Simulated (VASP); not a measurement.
Set up this calculation in VASP 6.6.1, as the native input.

```yaml
Task: single point
Functional: PBE
Potentials_or_basis: VASP PAW PBE potentials, release 64 (Ta_pv, S)
Cutoff: 500 eV
k_mesh: 10 × 10 × 4
Occupations: gaussian, width 0.05 eV
Spin: non-collinear spin, zero start, spin-orbit coupling
Starting_moments: "[[0.0, 0.0, 0.0], [0.0, 0.0, 0.0], [0.0, 0.0, 0.0]] μB"
Dipole_correction: no
Further_INCAR_settings: ALGO = Normal; EDIFF = 1e-06; NBANDS = 36
```

The structure of TaS2 lies in POSCAR:

```
TaS2
1.0
    3.3380040275      0.0000000000      0.0000000000
   -1.6690020137      2.8907962857      0.0000000000
    0.0000000000      0.0000000000      5.9021981576
Ta S
1 2
Direct
    0.0000000000      0.0000000000      0.0000000000
    0.3333333333      0.6666666667      0.2614569314
    0.6666666667      0.3333333333      0.7385430686
```

The input as run:

INCAR

```
SYSTEM = TaS2
PREC = Accurate
ENCUT = 500
EDIFF = 1E-6
ISMEAR = 0
SIGMA = 0.05
LREAL = .FALSE.
LASPH = .TRUE.
NELM = 200
ALGO = Normal
ISIF = 2
LWAVE = .FALSE.
LCHARG = .TRUE.
LNONCOLLINEAR = .TRUE.
MAGMOM = 0 0 0 0 0 0 0 0 0
LORBIT = 11
LSORBIT = .TRUE.
GGA_COMPAT = .FALSE.
LORBMOM = .TRUE.
LMAXMIX = 4
GGA = PE
LVHAR = .TRUE.
NBANDS = 36
```

KPOINTS

```
regular mesh
0
G
  10 10 4
  0 0 0
```

Potentials or basis: VASP PAW PBE potentials, release 64 (Ta_pv, S).

The run is started by

```bash
$ cat potpaw_PBE.64/Ta_pv/POTCAR potpaw_PBE.64/S/POTCAR > POTCAR
$ mpirun -np 1 vasp_ncl > vasp.out
```

Results of the run:

| Item | Value |
| --- | --- |
| Pressure | 3.1 GPa |
| Largest force | 0.014 eV/Å |
| Net moment | 0.00 μB per cell |
| Valence electrons inside the program's atomic spheres | Ta 8.81; S 3.73 |

Caveat: the cell stands under pressure.

Wall time 2.4 min on 1 thread of Oxide Virtual Turin-like Processor (shared host), peak memory 0.32 GiB.
